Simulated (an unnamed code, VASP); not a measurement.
**Two plane-wave programs on NaI**

```
Na I
1.0
    -2.21451    2.22559    8.36377
     2.21451   -2.22559    8.36377
     2.21451    2.22559   -8.36377
Na I
2 2
Direct
  0.25000 0.75000 0.50000
  0.50000 0.50000 0.00000
  0.75000 0.25000 0.50000
  0.00000 0.00000 0.00000
```

Change from the starting cell: strain +0.0050 x Voigt [0, 1, 0, 0, 0, 0], atoms carried along.

Alike in both runs: task single point; functional PBE; dispersion D3(BJ); k mesh 8 × 8 × 8; occupations gaussian, width 0.05 eV; no spin polarisation.

|  | VASP | unnamed code |
| --- | --- | --- |
| version | VASP 6.6.1 | unnamed code |
| potentials or method | VASP PAW PBE potentials, release 64 (Na_pv, I) | scalar-relativistic, plane waves, PAW |
| plane-wave cutoff (eV) | 520 | 420 |
| valence electrons in the cell | 28 | 52 |

|  | VASP | unnamed code | unnamed code less VASP |
| --- | --- | --- | --- |
| gap on the k mesh at the Fermi level (eV) | 3.06 | 3.06 | 0.000 |
| least direct gap on the mesh (eV) | 3.11 | 3.11 | 0.000 |
| pressure (GPa) | -0.9 | -0.9 | -0.01 |
| traceless stress, the component that is largest in VASP (GPa) | 0.05 | 0.05 | -0.003 |

VASP's potentials hold 28 valence electrons a cell and the unnamed code's 52, so a difference there can come from the potentials and not from the codes.

Neither program's run includes spin-orbit coupling.

Cost of the runs:

- unnamed code: 32 s of wall time on 1 thread (processor not recorded), started by `dft run input.yaml --threads 1 --pin off --max-ram 1228MiB --backend cpu --events-out ev --progress --plain --runs-dir out`.

Each run was timed once on a shared host, so it is rough. A run may also have computed things that aren't shown. The unnamed code was a development build.
